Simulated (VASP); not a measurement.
Input of a VASP 6.6.1 run:

Contents of POSCAR:

```
W
1.0
   -1.5848038467      1.5848038467      1.5848038467
    1.5848038467     -1.5848038467      1.5848038467
    1.5848038467      1.5848038467     -1.5848038467
W
1
Direct
    0.0000000000      0.0000000000      0.0000000000
```

The input INCAR.step1:

```
  PREC = Accurate
  ENCUT = 520
  EDIFF = 1E-5
  ISMEAR = -1
  SIGMA = 0.1
  LREAL = F
  LASPH = T
  NELM = 100
  ALGO = Normal
  ISIF = 2
  LWAVE = T
  LCHARG = F
  NBANDS = 13
  GGA = PE
```

File INCAR.step2:

```
  PREC = Accurate
  ENCUT = 520
  EDIFF = 1E-6
  ISMEAR = -1
  SIGMA = 0.1
  LREAL = F
  LASPH = T
  NELM = 100
  ALGO = Normal
  ISIF = 2
  LWAVE = F
  LCHARG = F
  METAGGA = R2SCAN
  LHFCALC = T
  AEXX = 0.25
  LMIXTAU = T
  PRECFOCK = Normal
  NBANDS = 13
  ISTART = 1
```

Contents of KPOINTS:

```
regular mesh
0
Gamma
  7 7 7
```

Potentials or basis: VASP PAW PBE potentials, release 64 (W_sv).

Command:

```bash
$ cat potpaw_PBE.64/W_sv/POTCAR > POTCAR
$ cp INCAR.step1 INCAR
$ mpirun -np 1 vasp_std > vasp.out
$ cp INCAR.step2 INCAR
$ mpirun -np 1 vasp_std > vasp.out
```

**Question.** Predict the band gap on the k mesh.

**Answer.** Zero (bands 7 and 8 overlap by 6.32 eV).

**Question.** Predict the pressure.

**Answer.** -2.7 GPa.

Caveat: the k points lie up to 0.40 Å⁻¹ apart, too coarse for converged energies and pressures of a metal; the PAW data sets were made with another functional, which shifts forces and pressure a little; spin-orbit coupling is left out, which moves the levels of the heavy elements.

The r2SCAN0 single point behind this took 27 min (wall time) on one MPI rank of Intel Xeon Platinum 8259CL (Skylake/Cascade Lake). The host was shared with other jobs, which can slow a run.
